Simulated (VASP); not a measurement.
# PbSe (Immm) in VASP: notebook

PbSe is run at these levels: PBE+D3(BJ); tasks: single point.

All numbers are computed with VASP 6.6.1; they aren't measurements. Logs are shortened: lines on timing, memory, paths and dates and some standing lists are left out, and cuts for length are marked.

## 1. The cell of the first run

Symmetry: Immm, No. 71, orthorhombic system. Conventional cell: a = 3.860 Å, b = 4.576 Å, c = 6.134 Å, α = 90.00°, β = 90.00°, γ = 90.00°. Pb (site symmetry mmm) has 6 Se at 2.99 to 3.07 Å and 2 Pb at 3.86 Å within 3.9 Å. Se (site symmetry mmm) has 6 Pb at 2.99 to 3.07 Å and 2 Se at 3.86 Å within 3.9 Å.

## 2. Single point, PBE+D3(BJ)

INCAR

```
ALGO = Normal
EDIFF = 1E-7
ENCUT = 520
GGA = PE
ISIF = 2
ISMEAR = 0
IVDW = 12
LASPH = True
LCHARG = True
LELF = True
LREAL = False
LVHAR = True
LWAVE = False
NBANDS = 17
NELM = 60
PREC = Accurate
SIGMA = 0.03
```

KPOINTS

```
k-points
0
Gamma
  10 10 10
```

POSCAR

```
PbSe
1.0
   -0.2530347053      2.9827424356      3.0670873374
    2.9827424356     -0.2530347053      3.0670873374
    2.7297077303      2.7297077303      0.0000000000
Pb Se
1 1
Direct
    0.0000000000      0.0000000000      0.0000000000
    0.5000000000      0.5000000000      0.5000000000
```

Potentials or basis: VASP PAW PBE potentials, release 64 (Pb_d, Se).

On the command line:

```sh
cat potpaw_PBE.64/Pb_d/POTCAR potpaw_PBE.64/Se/POTCAR > POTCAR
mpirun -np 1 vasp_std > vasp.out
```

OUTCAR:

```text
EDIFF = 1E-7
   ENCUT = 520
   GGA = PE
   ISIF = 2
   ISMEAR = 0
   IVDW = 12
   LASPH = True
   LREAL = False
   NELM = 60
   PREC = Accurate
 IVDW          = 12

 ion  position               nearest neighbor table
   1  0.000  0.000  0.000-   2 2.99   2 2.99   2 2.99   2 2.99   2 3.07   2 3.07
   2  0.500  0.500  0.500-   1 2.99   1 2.99   1 2.99   1 2.99   1 3.07   1 3.07

  LATTYP: Found a body centered orthorhombic cell.
 ALAT       =     3.8603896935
 B/A-ratio  =     1.1853932584
 C/A-ratio  =     1.5890040027

  Lattice vectors:

 A1 = (   0.2530347053,  -2.9827424356,  -3.0670873374)
 A2 = (  -0.2530347053,   2.9827424356,  -3.0670873374)
 A3 = (   2.9827424356,  -0.2530347053,   3.0670873374)

Analysis of symmetry for initial positions (statically):
=====================================================================
 Subroutine PRICEL returns:
 Original cell was already a primitive cell.

 Routine SETGRP: Setting up the symmetry group for a
 body centered orthorhombic supercell.

 Subroutine GETGRP returns: Found  8 space group operations
 (whereof  8 operations were pure point group operations)
 out of a pool of  8 trial point group operations.

The static configuration has the point symmetry D_2h.

Analysis of symmetry for dynamics (positions and initial velocities):
=====================================================================
 Subroutine PRICEL returns:
 Original cell was already a primitive cell.

 Routine SETGRP: Setting up the symmetry group for a
 body centered orthorhombic supercell.

 Subroutine GETGRP returns: Found  8 space group operations
 (whereof  8 operations were pure point group operations)
 out of a pool of  8 trial point group operations.

The dynamic configuration has the point symmetry D_2h.

 Subroutine INISYM returns: Found  8 space group operations
 (whereof  8 operations are pure point group operations),
 and found     1 'primitive' translations

----------------------------------------------------------------------------------------

                                     Primitive cell

  volume of cell :      54.1815

  direct lattice vectors                    reciprocal lattice vectors
    -0.253034705  2.982742436  3.067087337    -0.154522385  0.154522385  0.163021116
     2.982742436 -0.253034705  3.067087337     0.154522385 -0.154522385  0.163021116
     2.729707730  2.729707730  0.000000000     0.183169793  0.183169793 -0.163021116

  length of vectors
     4.285767578  4.285767578  3.860389694     0.272635689  0.272635689  0.306068996

  position of ions in fractional coordinates (direct lattice)
     0.000000000  0.000000000  0.000000000
     0.500000000  0.500000000  0.500000000

  ion indices of the primitive-cell ions
   primitive index   ion index
                 1           1
                 2           2

----------------------------------------------------------------------------------------

 KPOINTS: k-points

Automatic generation of k-mesh.
 Grid dimensions read from file:
 generate k-points for:   10   10   10

 Generating k-lattice:

  Cartesian coordinates                     Fractional coordinates (reciprocal lattice)
    -0.015452238  0.015452238  0.016302112     0.100000000  0.000000000  0.000000000
     0.015452238 -0.015452238  0.016302112     0.000000000  0.100000000  0.000000000
     0.018316979  0.018316979 -0.016302112    -0.000000000 -0.000000000  0.100000000

  Length of vectors
     0.027263569  0.027263569  0.030606900

  Shift w.r.t. Gamma in fractional coordinates (k-lattice)
     0.000000000  0.000000000  0.000000000

 Subroutine IBZKPT returns following result:
 ===========================================

 Found    171 irreducible k-points:

 Following reciprocal coordinates:
            Coordinates               Weight
  0.000000  0.000000  0.000000      1.000000
  0.100000 -0.000000  0.000000      4.000000
  0.200000 -0.000000  0.000000      4.000000
  0.300000  0.000000  0.000000      4.000000
  0.400000  0.000000  0.000000      4.000000
  0.500000  0.000000  0.000000      2.000000
[... 16 lines left out ...]
  0.300000  0.300000  0.000000      2.000000
  0.400000  0.300000  0.000000      4.000000
 [... further k-points ...]
   k-points           NKPTS =    171   k-points in BZ     NKDIM =    171   number of bands    NBANDS=     17
   number of dos      NEDOS =    301   number of ions     NIONS =      2
   total plane-waves  NPLWV =  30720
   dimension x,y,z NGX =    32 NGY =   32 NGZ =   30
   dimension x,y,z NGXF=    64 NGYF=   64 NGZF=   60
   ions per type =               1   1
   NGX,Y,Z   is equivalent  to a cutoff of  12.41, 12.41, 12.92 a.u.
   NGXF,Y,Z  is equivalent  to a cutoff of  24.83, 24.83, 25.84 a.u.
 SYSTEM =  unknown system
   PREC   = accura    normal or accurate (medium, high low for compatibility)
   ISTART =      0    job   : 0-new  1-cont  2-samecut
   ICHARG =      2    charge: 1-file 2-atom 10-const
   ISPIN  =      1    spin polarized calculation?
   LNONCOLLINEAR =      F non collinear calculations
   LSORBIT =      F    spin-orbit coupling
   LASPH  =      T    aspherical Exc in radial PAW
   ENCUT  =  520.0 eV  38.22 Ry    6.18 a.u.   7.97  7.97  7.18*2*pi/ulx,y,z
   NELM   =     60;   NELMIN=  2; NELMDL= -5     # of ELM steps
   EDIFF  = 0.1E-06   stopping-criterion for ELM
   LREAL  =      F    real-space projection
   EDIFFG = 0.1E-05   stopping-criterion for IOM
   NSW    =      0    number of steps for IOM
   IBRION =     -1    ionic relax: 0-MD 1-quasi-New 2-CG
   NFREE  =      0    steps in history (QN), initial steepest desc. (CG)
   ISIF   =      2    stress and relaxation
   ISYM   =      2    0-nonsym 1-usesym 2-fastsym
   POTIM  = 0.5000    time-step for ionic-motion
   TEBEG  =    0.0;   TEEND  =   0.0 temperature during run
   PSTRESS=    0.0 pullay stress
   NELECT =      20.0000    total number of electrons
   NUPDOWN=      -1.0000    fix difference up-down
   EMIN   =  10.00;   EMAX   =-10.00  energy-range for DOS
   EFERMI =   0.00;   METHOD = LEGACY
   ISMEAR =     0;   SIGMA  =   0.03  broadening in eV -4-tet -1-fermi 0-gaus
   EFERMI_NEDOS =   21; number of points for ismear=-14 and -15
   IALGO  =     38    algorithm
   IMIX   =      4    mixing-type and parameters
     AMIX     =   0.40;   BMIX     =  1.00
[... 27 lines left out ...]

 E-fermi :   5.8335     XC(G=0):  -9.8099

 val. band max:        5.8134263460   @ k =  -0.2000   0.2000   0.0000
 cond. band min:       5.8625204124   @ k =  -0.4000   0.1000   0.0000
 fundamental gap:      0.0490940664
 Fermi energy:         5.8335250455

 k-point     1 :       0.0000    0.0000    0.0000
  band No.  band energies     occupation
      1     -11.2615      2.00000
      2     -11.2046      2.00000
      3     -11.1998      2.00000
      4     -11.1896      2.00000
      5     -11.1783      2.00000
      6      -8.2592      2.00000
[... 9 lines left out ...]
     16      13.5777      0.00000
     17      14.1142      0.00000

 k-point     2 :       0.1000   -0.0000    0.0000
  band No.  band energies     occupation
      1     -11.2629      2.00000
      2     -11.2030      2.00000
      3     -11.1978      2.00000
      4     -11.1901      2.00000
      5     -11.1780      2.00000
      6      -8.1832      2.00000
[... 9 lines left out ...]
     16      13.7824      0.00000
     17      14.4629      0.00000

 k-point     3 :       0.2000   -0.0000    0.0000
  band No.  band energies     occupation
      1     -11.2668      2.00000
      2     -11.2024      2.00000
      3     -11.1938      2.00000
      4     -11.1878      2.00000
      5     -11.1757      2.00000
      6      -7.9655      2.00000
[... 9 lines left out ...]
     16      14.3105      0.00000
     17      15.8531      0.00000

 k-point     4 :       0.3000    0.0000    0.0000
  band No.  band energies     occupation
      1     -11.2721      2.00000
      2     -11.2062      2.00000
      3     -11.1917      2.00000
      4     -11.1806      2.00000
      5     -11.1698      2.00000
      6      -7.6442      2.00000
[... 9 lines left out ...]
     16      15.1071      0.00000
     17      17.2178      0.00000

 k-point     5 :       0.4000    0.0000    0.0000
  band No.  band energies     occupation
      1     -11.2768      2.00000
      2     -11.2101      2.00000
      3     -11.1913      2.00000
      4     -11.1738      2.00000
      5     -11.1636      2.00000
      6      -7.3156      2.00000
[... 9 lines left out ...]
     16      16.0960      0.00000
     17      16.2734      0.00000

 k-point     6 :       0.5000    0.0000    0.0000
  band No.  band energies     occupation
      1     -11.2787      2.00000
      2     -11.2117      2.00000
      3     -11.1913      2.00000
      4     -11.1711      2.00000
      5     -11.1610      2.00000
      6      -7.1631      2.00000
[... 9 lines left out ...]
     16      16.7668      0.00000
     17      16.8005      0.00000

 k-point     7 :       0.1000    0.1000    0.0000
  band No.  band energies     occupation
      1     -11.2644      2.00000
      2     -11.2011      2.00000
      3     -11.1941      2.00000
      4     -11.1879      2.00000
      5     -11.1863      2.00000
      6      -8.1510      2.00000
[... 9 lines left out ...]
     16      14.1959      0.00000
     17      14.8360      0.00000

 k-point     8 :       0.2000    0.1000    0.0000
  band No.  band energies     occupation
      1     -11.2693      2.00000
      2     -11.1986      2.00000
      3     -11.1943      2.00000
      4     -11.1855      2.00000
      5     -11.1850      2.00000
      6      -7.9732      2.00000
[... 9 lines left out ...]
     16      14.8040      0.00000
     17      15.9280      0.00000
[... 203 lines left out ...]
      1     -11.3035      2.00000
      2     -11.2080      2.00000
      3     -11.1972      2.00000
      4     -11.1700      2.00000
      5     -11.1624      2.00000
      6      -7.0218      2.00000
[... 9 lines left out ...]
     16      17.0615      0.00000
     17      17.1058      0.00000

 k-point    20 :      -0.4000    0.2000    0.0000
  band No.  band energies     occupation
      1     -11.2984      2.00000
      2     -11.1996      2.00000
      3     -11.1967      2.00000
      4     -11.1744      2.00000
      5     -11.1667      2.00000
      6      -6.9949      2.00000
[... 9 lines left out ...]
     16      15.9806      0.00000
     17      17.0802      0.00000

 k-point    21 :      -0.3000    0.2000    0.0000
  band No.  band energies     occupation
      1     -11.2883      2.00000
      2     -11.1998      2.00000
      3     -11.1847      2.00000
      4     -11.1827      2.00000
      5     -11.1744      2.00000
      6      -7.2167      2.00000
[... 9 lines left out ...]
     16      15.0415      0.00000
     17      16.0574      0.00000

 k-point    22 :      -0.2000    0.2000    0.0000
  band No.  band energies     occupation
      1     -11.2775      2.00000
      2     -11.1986      2.00000
      3     -11.1911      2.00000
      4     -11.1858      2.00000
      5     -11.1723      2.00000
      6      -7.5367      2.00000
[... 9 lines left out ...]
     16      14.4289      0.00000
     17      14.9592      0.00000

 k-point    23 :       0.3000    0.3000    0.0000
  band No.  band energies     occupation
      1     -11.3112      2.00000
      2     -11.2284      2.00000
      3     -11.1802      2.00000
      4     -11.1773      2.00000
      5     -11.1597      2.00000
      6      -7.3718      2.00000
[... 9 lines left out ...]
     16      16.3274      0.00000
     17      16.3577      0.00000

 k-point    24 :       0.4000    0.3000    0.0000
  band No.  band energies     occupation
      1     -11.3282      2.00000
      2     -11.2315      2.00000
      3     -11.1809      2.00000
      4     -11.1710      2.00000
      5     -11.1525      2.00000
      6      -7.1094      2.00000
[... 9 lines left out ...]
     16      17.0002      0.00000
     17      17.3426      0.00000

 [... further k-points ...]

------------------------ aborting loop because EDIFF is reached ----------------------------------------

 Edisp (eV)   -0.78094

 E8    (eV) :    -0.3641

  FORCE on cell =-STRESS in cart. coord.  units (eV):
  Direction    XX          YY          ZZ          XY          YZ          ZX
  --------------------------------------------------------------------------------------
  -------------------------------------------------------------------------------------
  Total       1.63417     1.63417     0.01763     0.91000     0.00000     0.00000
  in kB      48.32331    48.32331     0.52126    26.90933     0.00000     0.00000
  external pressure =       32.39 kB  Pullay stress =        0.00 kB

 VOLUME and BASIS-vectors are now :
 -----------------------------------------------------------------------------
  energy-cutoff  :      520.00
  volume of cell :       54.18
      direct lattice vectors                 reciprocal lattice vectors
    -0.253034705  2.982742436  3.067087337    -0.154522385  0.154522385  0.163021116
     2.982742436 -0.253034705  3.067087337     0.154522385 -0.154522385  0.163021116
     2.729707730  2.729707730  0.000000000     0.183169793  0.183169793 -0.163021116

 POSITION                                       TOTAL-FORCE (eV/Angst)
 -----------------------------------------------------------------------------------
      0.00000      0.00000      0.00000         0.000000      0.000000      0.000000
      2.72971      2.72971      3.06709        -0.000000     -0.000000      0.000000
 -----------------------------------------------------------------------------------
    total drift:                                0.000000     -0.000000     -0.000000

  FREE ENERGIE OF THE ION-ELECTRON SYSTEM (eV)
  ---------------------------------------------------
  free  energy   TOTEN  =        -8.7813560573 eV

  energy  without entropy=       -8.7813078342  energy(sigma->0) =       -8.78133195
```

Run time: 47 s. Hardware: 1 thread of Intel Xeon 6975P-C (Granite Rapids), shared host; peak memory 0.3 GiB.

Results:

```yaml
Free_energy: -8.7814 eV
Pressure: 3.2 GPa
Band_gap_on_the_k_mesh: zero (bands 10 and 11 overlap by 0.63 eV)
Dispersion_energy_per_atom: -0.390 eV
```

Stress tensor (GPa, compression positive):
```
4.83 2.69 0.00
2.69 4.83 0.00
0.00 0.00 0.05
```

Levels at points of the mesh, in eV from the Fermi level:
```tsv
k point	band 6	band 7	band 8	band 9	band 10	band 11	band 12	band 13	band 14	band 15
(0.00, 0.00, 0.00)	-14.09	-6.46	-2.92	-2.09	-1.39	4.16	5.13	5.35	5.36	6.48
(0.50, 0.00, 0.00)	-13.00	-9.50	-1.80	-1.09	0.19	0.38	1.92	2.59	8.02	8.44
(0.50, 0.50, 0.00)	-12.56	-7.63	-5.46	-4.36	-2.54	3.85	5.88	5.91	6.18	11.70
(0.00, 0.00, 0.50)	-12.75	-8.85	-2.00	-1.85	-0.52	-0.45	1.01	1.38	8.50	9.28
(0.50, 0.00, 0.50)	-12.35	-7.52	-5.48	-3.77	-3.43	3.40	4.74	5.41	6.69	10.31
```

Caveat: the cell stands under pressure; semilocal functionals underestimate gaps, and a narrow one can read as zero; spin-orbit coupling is left out, which moves the levels of the heavy elements.

## 3. Single point, PBE+D3(BJ)

This run uses another cell than the first one, of 27.20 Å³/atom.

INCAR

```
SYSTEM = PbSe
  ALGO = Normal
  EDIFF = 1E-6
  ENCUT = 520
  GGA = PE
  ISIF = 2
  ISMEAR = 0
  IVDW = 12
  LASPH = .True.
  LCHARG = .True.
  LELF = .True.
  LREAL = .False.
  LVHAR = .True.
  LWAVE = .False.
  NBANDS = 17
  NELM = 80
  PREC = Accurate
  SIGMA = 0.03
```

KPOINTS

```
k-points
0
Gamma
  10 10 10
  0 0 0
```

POSCAR

```
PbSe
1.0
   -0.1686898036      2.9827424356      3.0670873374
    2.9827424356     -0.1686898036      3.0670873374
    2.8140526321      2.8140526321      0.0000000000
Pb Se
1 1
Direct
    0.0000000000      0.0000000000      0.0000000000
    0.5000000000      0.5000000000      0.5000000000
```

Potentials or basis: VASP PAW PBE potentials, release 64 (Pb_d, Se).

On the command line:

```sh
cat potpaw_PBE.64/Pb_d/POTCAR potpaw_PBE.64/Se/POTCAR > POTCAR
mpirun -np 1 vasp_std > vasp.out
```

Wall time 44 s (1 thread of Intel Xeon 6975P-C (Granite Rapids), shared host); peak memory 0.3 GiB.

Results (log left out):

* Free energy: -8.8312 eV
* Pressure: 3.3 GPa
* Band gap on the k mesh: zero (bands 10 and 11 overlap by 0.47 eV)
* Dispersion energy per atom: -0.389 eV

Stress tensor (GPa, compression positive):
```
4.82 1.81 0.00
1.81 4.82 0.00
0.00 0.00 0.27
```

Levels at points of the mesh, in eV from the Fermi level:
```csv
k point,band 6,band 7,band 8,band 9,band 10,band 11,band 12,band 13,band 14,band 15
"(0.00, 0.00, 0.00)",-14.12,-6.39,-2.74,-2.07,-1.74,4.22,4.98,5.16,5.64,6.31
"(0.50, 0.00, 0.00)",-13.00,-9.41,-1.81,-1.35,0.18,0.26,1.72,2.18,8.43,8.64
"(0.50, 0.50, 0.00)",-12.59,-7.55,-5.48,-4.15,-2.95,3.62,5.80,5.90,6.01,11.50
"(0.00, 0.00, 0.50)",-12.84,-8.99,-1.95,-1.83,-0.34,-0.30,1.14,1.33,8.51,9.50
"(0.50, 0.00, 0.50)",-12.41,-7.59,-5.52,-3.81,-3.49,3.36,5.23,5.35,6.64,10.86
```

Caveat: the cell stands under pressure; semilocal functionals underestimate gaps, and a narrow one can read as zero; spin-orbit coupling is left out, which moves the levels of the heavy elements.

## 4. Single point, PBE+D3(BJ)

This run uses another cell than the first one, of 27.27 Å³/atom.

INCAR

```
  PREC = Accurate
  ENCUT = 520
  EDIFF = 1E-6
  ISMEAR = 0
  SIGMA = 0.03
  LREAL = False
  LASPH = True
  NELM = 60
  ALGO = Normal
  ISIF = 2
  LWAVE = False
  LCHARG = False
  GGA = PE
  IVDW = 12
  NBANDS = 17
```

KPOINTS

```
regular mesh
0
Gamma
  10 10 10
```

POSCAR

```
PbSe
1.0
   -0.0843449018      2.9827424356      3.0670873374
    2.9827424356     -0.0843449018      3.0670873374
    2.8983975338      2.8983975338      0.0000000000
Pb Se
1 1
Direct
    0.0000000000      0.0000000000      0.0000000000
    0.5000000000      0.5000000000      0.5000000000
```

On the command line:

```sh
cat potpaw_PBE.64/Pb_d/POTCAR potpaw_PBE.64/Se/POTCAR > POTCAR
mpirun -np 1 vasp_std > vasp.out
```

Wall time 46 s (1 thread of Intel Xeon 6975P-C (Granite Rapids), shared host); peak memory 0.31 GiB.

The run converged. Its results:

```yaml
Free_energy: -8.8607 eV
Pressure: 3.3 GPa
Band_gap_on_the_k_mesh: zero (bands 10 and 11 overlap by 0.21 eV)
Dispersion_energy_per_atom: -0.388 eV
```

Stress tensor (GPa, compression positive):
```
4.76 0.86 0.00
0.86 4.76 0.00
0.00 0.00 0.43
```

Levels at points of the mesh, in eV from the Fermi level:
```tsv
k point	band 7	band 8	band 9	band 10	band 11	band 12	band 13	band 14
(0.00, 0.00, 0.00)	-6.35	-2.55	-2.07	-2.05	4.25	4.92	5.01	5.97
(0.50, 0.00, 0.00)	-9.33	-1.82	-1.57	0.11	0.13	1.53	1.83	8.45
(0.50, 0.50, 0.00)	-7.50	-5.49	-3.91	-3.32	3.48	5.76	5.87	5.91
(0.00, 0.00, 0.50)	-9.12	-1.87	-1.83	-0.21	-0.11	1.32	1.33	8.50
(0.50, 0.00, 0.50)	-7.63	-5.54	-3.84	-3.53	3.33	5.31	5.68	6.46
```

Caveat: the cell stands under pressure; semilocal functionals underestimate gaps, and a narrow one can read as zero; spin-orbit coupling is left out, which moves the levels of the heavy elements.

## 5. The runs side by side

| cell | gap on the mesh (eV) | pressure (GPa) |
| --- | --- | --- |
| a = 4.286, b = 4.286, c = 3.860 Å, angles 63.2, 63.2, 64.5°, 2 atoms | none | 3.2 |
| a = 4.282, b = 4.282, c = 3.980 Å, angles 62.3, 62.3, 62.7°, 2 atoms | none | 3.3 |
| a = 4.279, b = 4.279, c = 4.099 Å, angles 61.4, 61.4, 60.9°, 2 atoms | none | 3.3 |

Alike in all rows: task single point; level PBE+D3(BJ); potentials or basis VASP PAW PBE potentials, release 64 (Pb_d, Se); no spin polarisation; k mesh 10 × 10 × 10; cutoff (eV) 520; smearing gaussian 0.03 eV.

Caveats: the cell stands under pressure; semilocal functionals underestimate gaps, and a narrow one can read as zero; spin-orbit coupling is left out, which moves the levels of the heavy elements.

Total energies depend on the potentials used, so only differences within one code and one set of settings carry meaning.

The gap in the log of VASP goes by the Fermi energy; the results here count the filled bands.